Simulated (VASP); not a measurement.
# MoS2 (P6_3/mmc) in VASP: a series of runs

MoS2 is run at these levels: PBEsol; tasks: single point.

All numbers are computed with VASP 6.6.1; they aren't measurements. Logs are shortened: lines on timing, memory, paths and dates and some standing lists are left out, and cuts for length are marked.

**1. The cell of the first run**

It takes space group P6_3/mmc (No. 194, hexagonal). The conventional cell has a = 3.109 Å, b = 3.109 Å, c = 11.742 Å, α = 90.00°, β = 90.00°, γ = 120.00°. Mo (site symmetry -6m2) has 6 S at 2.38 Å and 6 Mo at 3.11 Å within 3.2 Å. S (site symmetry 3m) has 3 Mo at 2.38 Å and 10 S at 3.11 to 3.28 Å within 3.3 Å.

**2. Single point, PBEsol**

Input file INCAR:

```
SYSTEM = MoS2
ALGO     = Normal         ! electronic algorithm
EDIFF    = 1E-6           ! SCF threshold, eV
ENCUT    = 500            ! plane-wave cutoff, eV
GGA      = PS             ! functional
GGA_COMPAT= .False.      
ISIF     = 2              ! what is computed and relaxed
ISMEAR   = 0              ! smearing method
LASPH    = .True.         ! aspherical terms in the spheres
LCHARG   = .False.        ! write CHGCAR
LREAL    = .False.        ! projectors in reciprocal space
LWAVE    = .False.        ! write WAVECAR
NBANDS   = 35             ! bands
NELM     = 120            ! most SCF steps
PREC     = Accurate       ! precision mode
SIGMA    = 0.01           ! smearing width, eV
```

Input file KPOINTS:

```
k-points
0
Gamma
  6 6 2
  0 0 0
```

Input file POSCAR:

```
MoS2
1.0
    3.1088961803      0.0000000000      0.0000000000
   -1.5544480902      2.6923830699      0.0000000000
    0.0000000000      0.0000000000     11.7419959522
Mo S
2 4
Direct
    0.3333333333      0.6666666667      0.2500000000
    0.6666666667      0.3333333333      0.7500000000
    0.3333333333      0.6666666667      0.6168728209
    0.6666666667      0.3333333333      0.1168728209
    0.3333333333      0.6666666667      0.8831271791
    0.6666666667      0.3333333333      0.3831271791
```

Potentials or basis: VASP PAW PBE potentials, release 64 (Mo_sv, S).

Run with:

```
cat potpaw_PBE.64/Mo_sv/POTCAR potpaw_PBE.64/S/POTCAR > POTCAR
mpirun -np 1 vasp_std > vasp.out
```

OUTCAR:

```text
SYSTEM = MoS2
   EDIFF = 1E-6
   ENCUT = 500
   GGA = PS
   ISIF = 2
   ISMEAR = 0
   LASPH = .True.
   LREAL = .False.
   NELM = 120
   PREC = Accurate

 ion  position               nearest neighbor table
   1  0.333  0.667  0.250-   4 2.38   6 2.38   4 2.38   6 2.38   4 2.38   6 2.38
   2  0.667  0.333  0.750-   3 2.38   5 2.38   3 2.38   5 2.38   3 2.38   5 2.38
   3  0.333  0.667  0.617-   2 2.38   2 2.38   2 2.38
   4  0.667  0.333  0.117-   1 2.38   1 2.38   1 2.38
   5  0.333  0.667  0.883-   2 2.38   2 2.38   2 2.38
   6  0.667  0.333  0.383-   1 2.38   1 2.38   1 2.38

  LATTYP: Found a hexagonal cell.
 ALAT       =     3.1088961803
 C/A-ratio  =     3.7769019199

  Lattice vectors:

 A1 = (   3.1088961803,   0.0000000000,   0.0000000000)
 A2 = (  -1.5544480902,   2.6923830699,   0.0000000000)
 A3 = (   0.0000000000,   0.0000000000,  11.7419959522)

Analysis of symmetry for initial positions (statically):
=====================================================================
 Subroutine PRICEL returns:
 Original cell was already a primitive cell.

 Routine SETGRP: Setting up the symmetry group for a
 hexagonal supercell.

 Subroutine GETGRP returns: Found 24 space group operations
 (whereof 12 operations were pure point group operations)
 out of a pool of 24 trial point group operations.

The static configuration has the point symmetry D_3d.
 The point group associated with its full space group is D_6h.

Analysis of symmetry for dynamics (positions and initial velocities):
=====================================================================
 Subroutine PRICEL returns:
 Original cell was already a primitive cell.

 Routine SETGRP: Setting up the symmetry group for a
 hexagonal supercell.

 Subroutine GETGRP returns: Found 24 space group operations
 (whereof 12 operations were pure point group operations)
 out of a pool of 24 trial point group operations.

The dynamic configuration has the point symmetry D_3d.
 The point group associated with its full space group is D_6h.

 Subroutine INISYM returns: Found 24 space group operations
 (whereof 12 operations are pure point group operations),
 and found     1 'primitive' translations
[... 88 lines left out ...]
   LSORBIT =      F    spin-orbit coupling
   LASPH  =      T    aspherical Exc in radial PAW
   ENCUT  =  500.0 eV  36.75 Ry    6.06 a.u.   5.67  5.67 21.41*2*pi/ulx,y,z
   NELM   =    120;   NELMIN=  2; NELMDL= -5     # of ELM steps
   EDIFF  = 0.1E-05   stopping-criterion for ELM
   LREAL  =      F    real-space projection
   EDIFFG = 0.1E-04   stopping-criterion for IOM
   NSW    =      0    number of steps for IOM
   IBRION =     -1    ionic relax: 0-MD 1-quasi-New 2-CG
   NFREE  =      0    steps in history (QN), initial steepest desc. (CG)
   ISIF   =      2    stress and relaxation
   ISYM   =      2    0-nonsym 1-usesym 2-fastsym
   POTIM  = 0.5000    time-step for ionic-motion
   TEBEG  =    0.0;   TEEND  =   0.0 temperature during run
   PSTRESS=    0.0 pullay stress
   NELECT =      52.0000    total number of electrons
   NUPDOWN=      -1.0000    fix difference up-down
   EMIN   =  10.00;   EMAX   =-10.00  energy-range for DOS
   EFERMI =   0.00;   METHOD = LEGACY
   ISMEAR =     0;   SIGMA  =   0.01  broadening in eV -4-tet -1-fermi 0-gaus
   EFERMI_NEDOS =   21; number of points for ismear=-14 and -15
   IALGO  =     38    algorithm
   IMIX   =      4    mixing-type and parameters
     AMIX     =   0.40;   BMIX     =  1.00
     AMIX_MAG =   1.60;   BMIX_MAG =  1.00
  volume/ion in A,a.u.               =      16.38       110.54
  Fermi-wavevector in a.u.,A,eV,Ry     =   1.324080  2.502149 23.853575  1.753188
  Thomas-Fermi vector in A             =   2.453641
   LORBIT       =      0    0 simple, 1 ext, 2 COOP (PROOUT), +10 PAW based schemes
   GGA     = PS    functional components
   LHFCALC =     F    Hartree Fock is set to
   AEXX    =    0.0000 exact exchange contribution
   IVDW    =     0    specifies the selected vdW correction
   LEPSILON=     F    determine dielectric tensor
   LRPA    =     F    only Hartree local field effects (RPA)
 non-spin polarized calculation
 Gauss-broadening in eV      SIGMA  =   0.01
  energy-cutoff  :      500.00
  volume of cell :       98.28
 maximum number of plane-waves:      2526
 NGX is ok and might be reduce to    24

 number of electron      52.0000005 magnetization

 Free energy of the ion-electron system (eV)
  ---------------------------------------------------
  ext. energy  EPLUGINS =         0.00000000
  ---------------------------------------------------
  free energy    TOTEN  =       -46.81176110 eV

  energy without entropy =      -46.81176110  energy(sigma->0) =      -46.81176110

 E-fermi :   8.7971     XC(G=0): -11.5157

 val. band max:        8.7168145267   @ k =   0.0000   0.0000   0.0000
 cond. band min:       9.3007390034   @ k =   0.1667   0.1667   0.0000
 fundamental gap:      0.5839244767
 Fermi energy:         8.7971304305

 k-point     1 :       0.0000    0.0000    0.0000
  band No.  band energies     occupation
      1     -52.7916      2.00000
      2     -52.7916      2.00000
      3     -27.0302      2.00000
      4     -27.0299      2.00000
      5     -26.7247      2.00000
      6     -26.7247      2.00000
[... 521 lines left out ...]
     34      13.0015      0.00000
     35      15.4356      0.00000

------------------------ aborting loop because EDIFF is reached ----------------------------------------

  FORCE on cell =-STRESS in cart. coord.  units (eV):
  Direction    XX          YY          ZZ          XY          YZ          ZX
  --------------------------------------------------------------------------------------
  -------------------------------------------------------------------------------------
  Total        2.4492863      2.4492863      2.4319956     -0.0000000     -0.0000000      0.0000000
  in kB       39.9268590     39.9268590     39.6449959     -0.0000000     -0.0000000      0.0000000
  external PRESSURE =      39.8329046 kB  Pullay stress =       0.0000000 kB

 VOLUME and BASIS-vectors are now :
 -----------------------------------------------------------------------------
  energy-cutoff  :      500.00
  volume of cell :       98.28
      direct lattice vectors                 reciprocal lattice vectors
     3.108896180  0.000000000  0.000000000     0.321657573  0.185709086  0.000000000
    -1.554448090  2.692383070  0.000000000     0.000000000  0.371418173  0.000000000
     0.000000000  0.000000000 11.741995952     0.000000000  0.000000000  0.085164397

 POSITION                                       TOTAL-FORCE (eV/Angst)
 -----------------------------------------------------------------------------------
     -0.00000      1.79492      2.93550        -0.000000      0.000000     -0.000000
      1.55445      0.89746      8.80650         0.000000     -0.000000     -0.000000
     -0.00000      1.79492      7.24332        -0.000000      0.000000      0.002707
      1.55445      0.89746      1.37232         0.000000     -0.000000      0.002707
     -0.00000      1.79492     10.36968         0.000000      0.000000     -0.002707
      1.55445      0.89746      4.49868        -0.000000     -0.000000     -0.002707
 -----------------------------------------------------------------------------------
    total drift:                                0.000000     -0.000000      0.000000

  FREE ENERGIE OF THE ION-ELECTRON SYSTEM (eV)
  ---------------------------------------------------
  free  energy   TOTEN  =       -46.8117610964 eV

  energy  without entropy=      -46.8117610964  energy(sigma->0) =      -46.81176110
```

It used 59 s of CPU time on 1 thread of Intel Xeon 8481C, with other jobs on the host.

What came out:

```yaml
Free_energy: -46.8118 eV
Pressure: 4.0 GPa
Band_gap_on_the_k_mesh: 0.58 eV (least direct gap 1.80 eV)
```

Forces on the atoms (eV/Å):
```
Mo   0.000  0.000  0.000
Mo   0.000  0.000  0.000
S    0.000  0.000  0.003
S    0.000  0.000  0.003
S    0.000  0.000 -0.003
S    0.000  0.000 -0.003
```

Caveat: the cell stands under pressure; the PAW data sets were made with another functional, which shifts forces and pressure a little. A k mesh can miss the band edges.

**3. Single point, PBEsol**

This run uses another cell than the first one, of 16.91 Å³/atom.

Input file INCAR:

```
  ALGO = Normal
  EDIFF = 1E-6
  ENCUT = 500
  GGA = PS
  GGA_COMPAT = False
  ISIF = 2
  ISMEAR = 0
  LASPH = True
  LCHARG = False
  LREAL = False
  LWAVE = False
  NBANDS = 35
  NELM = 120
  PREC = Accurate
  SIGMA = 0.01
```

Input file KPOINTS:

```
k-points
0
Gamma
  6 6 2
```

Input file POSCAR:

```
MoS2
1.0
    3.1244063531      0.0000000000      0.0000000000
   -1.5622031766      2.7058152736      0.0000000000
    0.0000000000      0.0000000000     12.0001966293
Mo S
2 4
Direct
    0.3333333333      0.6666666667      0.2500000000
    0.6666666667      0.3333333333      0.7500000000
    0.3333333333      0.6666666667      0.6198823391
    0.6666666667      0.3333333333      0.1198823391
    0.3333333333      0.6666666667      0.8801176609
    0.6666666667      0.3333333333      0.3801176609
```

Potentials or basis: VASP PAW PBE potentials, release 64 (Mo_sv, S).

Run with:

```
cat potpaw_PBE.64/Mo_sv/POTCAR potpaw_PBE.64/S/POTCAR > POTCAR
mpirun -np 1 vasp_std > vasp.out
```

OUTCAR:

```text
EDIFF = 1E-6
   ENCUT = 500
   GGA = PS
   ISIF = 2
   ISMEAR = 0
   LASPH = True
   LREAL = False
   NELM = 120
   PREC = Accurate

 ion  position               nearest neighbor table
   1  0.333  0.667  0.250-   4 2.39   6 2.39   4 2.39   6 2.39   4 2.39   6 2.39
   2  0.667  0.333  0.750-   3 2.39   5 2.39   3 2.39   5 2.39   3 2.39   5 2.39
   3  0.333  0.667  0.620-   2 2.39   2 2.39   2 2.39
   4  0.667  0.333  0.120-   1 2.39   1 2.39   1 2.39
[... 731 lines left out ...]
  -------------------------------------------------------------------------------------
  Total        1.2587162      1.2587162      1.2394796     -0.0000000     -0.0000000      0.0000000
  in kB       19.8785360     19.8785360     19.5747378     -0.0000000     -0.0000000      0.0000000
  external PRESSURE =      19.7772700 kB  Pullay stress =       0.0000000 kB

 VOLUME and BASIS-vectors are now :
 -----------------------------------------------------------------------------
  energy-cutoff  :      500.00
  volume of cell :      101.45
      direct lattice vectors                 reciprocal lattice vectors
     3.124406353  0.000000000  0.000000000     0.320060801  0.184787190  0.000000000
    -1.562203177  2.705815274  0.000000000     0.000000000  0.369574379  0.000000000
     0.000000000  0.000000000 12.000196629     0.000000000  0.000000000  0.083331968

 POSITION                                       TOTAL-FORCE (eV/Angst)
 -----------------------------------------------------------------------------------
     -0.00000      1.80388      3.00005        -0.000000      0.000000      0.000000
      1.56220      0.90194      9.00015         0.000000     -0.000000      0.000000
     -0.00000      1.80388      7.43871        -0.000000      0.000000      0.001066
      1.56220      0.90194      1.43861         0.000000      0.000000      0.001066
     -0.00000      1.80388     10.56158         0.000000     -0.000000     -0.001066
      1.56220      0.90194      4.56149         0.000000      0.000000     -0.001066
 -----------------------------------------------------------------------------------
    total drift:                               -0.000000      0.000000     -0.000000

  FREE ENERGIE OF THE ION-ELECTRON SYSTEM (eV)
  ---------------------------------------------------
  free  energy   TOTEN  =       -46.8715521211 eV

  energy  without entropy=      -46.8715521211  energy(sigma->0) =      -46.87155212
```

OSZICAR:

```text
N       E                     dE             d eps       ncg     rms          rms(c)
DAV:   1     0.431550474728E+03    0.43155E+03   -0.28721E+04  1068   0.138E+03
DAV:   2    -0.271442976826E+02   -0.45869E+03   -0.44330E+03  1172   0.363E+02
DAV:   3    -0.492679919132E+02   -0.22124E+02   -0.21713E+02  1229   0.730E+01
DAV:   4    -0.496837883019E+02   -0.41580E+00   -0.41496E+00  1157   0.102E+01
DAV:   5    -0.496908271400E+02   -0.70388E-02   -0.70381E-02  1155   0.134E+00    0.376E+01
DAV:   6    -0.475581378513E+02    0.21327E+01   -0.10829E+01  1061   0.214E+01    0.127E+01
DAV:   7    -0.472481832140E+02    0.30995E+00   -0.47958E+00  1068   0.137E+01    0.849E+00
DAV:   8    -0.468718344229E+02    0.37635E+00   -0.85086E-01  1063   0.626E+00    0.313E+00
DAV:   9    -0.468803511006E+02   -0.85167E-02   -0.10240E-01  1132   0.157E+00    0.138E+00
DAV:  10    -0.468716283280E+02    0.87228E-02   -0.34478E-02  1065   0.125E+00    0.373E-01
DAV:  11    -0.468716682861E+02   -0.39958E-04   -0.18594E-03  1076   0.239E-01    0.162E-01
DAV:  12    -0.468715613058E+02    0.10698E-03   -0.22558E-04  1107   0.806E-02    0.108E-01
DAV:  13    -0.468715514613E+02    0.98445E-05   -0.13617E-04  1118   0.573E-02    0.115E-02
DAV:  14    -0.468715520724E+02   -0.61111E-06   -0.10211E-05   928   0.175E-02    0.234E-02
DAV:  15    -0.468715521211E+02   -0.48761E-07   -0.12334E-06   685   0.650E-03
   1 F= -.46871552E+02 E0= -.46871552E+02  d E =-.162771E-60
```

stdout:

```text
POSCAR found type information on POSCAR MoS
 POSCAR found :  2 types and       6 ions
 scaLAPACK will be used
 -----------------------------------------------------------------------------
|                                                                             |
|                                                                             |
|     You enforced a specific xc type in the INCAR file but a different       |
|     I HOPE YOU KNOW WHAT YOU ARE DOING!                                     |
|                                                                             |
 -----------------------------------------------------------------------------

 LDA part: xc-table for (Slater+PW92), standard interpolation
 POSCAR, INCAR and KPOINTS ok, starting setup
 FFT: planning ... GRIDC
 FFT: planning ... GRID_SOFT
 FFT: planning ... GRID
 WAVECAR not read
 entering main loop
```

It took 23 s on 1 thread of Intel Xeon 8481C, shared host; peak memory 0.22 GiB.

Results:

```
Free energy            : -46.8716 eV
Pressure               : 2.0 GPa
Band gap on the k mesh : 0.73 eV (least direct gap 1.77 eV)
```

Levels at points of the mesh, in eV from the valence-band top:
```tsv
k point	band 24	band 25	band 26	band 27	band 28	band 29
(0.00, 0.00, 0.00)	-1.41	-1.10	0.00	2.14	2.14	2.17
(0.50, 0.00, 0.00)	-1.56	-1.50	-1.40	1.68	1.74	2.02
(0.00, 0.00, 0.50)	-2.20	-0.28	-0.28	2.14	2.14	2.14
(0.50, 0.00, 0.50)	-1.64	-1.47	-1.47	1.70	1.70	2.22
```

Caveat: the PAW data sets were made with another functional, which shifts forces and pressure a little; this functional lacks dispersion, which binds layers or chains, so the pressure and a relaxed spacing across them are unreliable. A k mesh can miss the band edges.

**4. Single point, PBEsol**

This run uses another cell than the first one, of 17.91 Å³/atom.

Input file INCAR:

```
PREC = Accurate ; ENCUT = 500
EDIFF = 1E-6 ; ISMEAR = 0
SIGMA = 0.01 ; LREAL = F
LASPH = T ; NELM = 120
ALGO = Normal ; ISIF = 2
LWAVE = F ; LCHARG = F
GGA = PS ; NBANDS = 35
GGA_COMPAT = F
```

Input file KPOINTS:

```
regular mesh
0
Gamma
  6 6 2
```

Input file POSCAR:

```
MoS2
1.0
    3.1414593385      0.0000000000      0.0000000000
   -1.5707296693      2.7205835921      0.0000000000
    0.0000000000      0.0000000000     12.5714906027
Mo S
2 4
Direct
    0.3333333333      0.6666666667      0.2500000000
    0.6666666667      0.3333333333      0.7500000000
    0.3333333333      0.6666666667      0.6259912570
    0.6666666667      0.3333333333      0.1259912570
    0.3333333333      0.6666666667      0.8740087430
    0.6666666667      0.3333333333      0.3740087430
```

Run with:

```
cat potpaw_PBE.64/Mo_sv/POTCAR potpaw_PBE.64/S/POTCAR > POTCAR
mpirun -np 1 vasp_std > vasp.out
```

Wall time 59 s (1 thread of Intel Xeon 8481C, shared host); peak memory 0.23 GiB.

It converged, with:

* Free energy: -46.9042 eV
* Pressure: 0.0 GPa
* Largest force: 0.006 eV/Å
* Band gap on the k mesh: 0.99 eV (least direct gap 1.74 eV)

Forces in eV/Å, atoms in the order of the input:
```
Mo   0.000  0.000  0.000
Mo   0.000  0.000  0.000
S    0.000  0.000 -0.006
S    0.000  0.000 -0.006
S    0.000  0.000  0.006
S    0.000  0.000  0.006
```

Levels at points of the mesh, in eV from the valence-band top:
```csv
k point,band 22,band 23,band 24,band 25,band 26,band 27,band 28,band 29,band 30,band 31
"(0.00, 0.00, 0.00)",-2.03,-2.03,-1.31,-1.13,0.00,2.29,2.29,2.31,2.31,2.51
"(0.50, 0.00, 0.00)",-2.45,-1.56,-1.41,-1.32,-1.23,1.80,1.84,2.19,2.45,3.01
"(0.00, 0.00, 0.50)",-2.05,-2.05,-2.05,-0.29,-0.29,2.29,2.29,2.29,2.29,2.57
"(0.50, 0.00, 0.50)",-2.56,-1.48,-1.48,-1.27,-1.27,1.82,1.82,2.33,2.33,3.35
```

Caveat: the PAW data sets were made with another functional, which shifts forces and pressure a little; this functional lacks dispersion, which binds layers or chains, so the pressure and a relaxed spacing across them are unreliable. A k mesh can miss the band edges.

**5. Summary**

| cell | gap on the mesh (eV) | pressure (GPa) |
| --- | --- | --- |
| a = 3.109, b = 3.109, c = 11.742 Å, angles 90.0, 90.0, 120.0°, 6 atoms, atomic positions A | 0.58 | 4.0 |
| a = 3.124, b = 3.124, c = 12.000 Å, angles 90.0, 90.0, 120.0°, 6 atoms, atomic positions B | 0.73 | 2.0 |
| a = 3.141, b = 3.141, c = 12.571 Å, angles 90.0, 90.0, 120.0°, 6 atoms, atomic positions C | 0.99 | 0.0 |

Alike in all rows: task single point; level PBEsol; potentials or basis VASP PAW PBE potentials, release 64 (Mo_sv, S); no spin polarisation; k mesh 6 × 6 × 2; cutoff (eV) 500; smearing gaussian 0.01 eV.

Caveats: the PAW data sets were made with another functional, which shifts forces and pressure a little; this functional lacks dispersion, which binds layers or chains, so the pressure and a relaxed spacing across them are unreliable (at least some runs); the cell stands under pressure (at least some runs).

Total energies depend on the potentials used, so only differences within one code and one set of settings carry meaning.
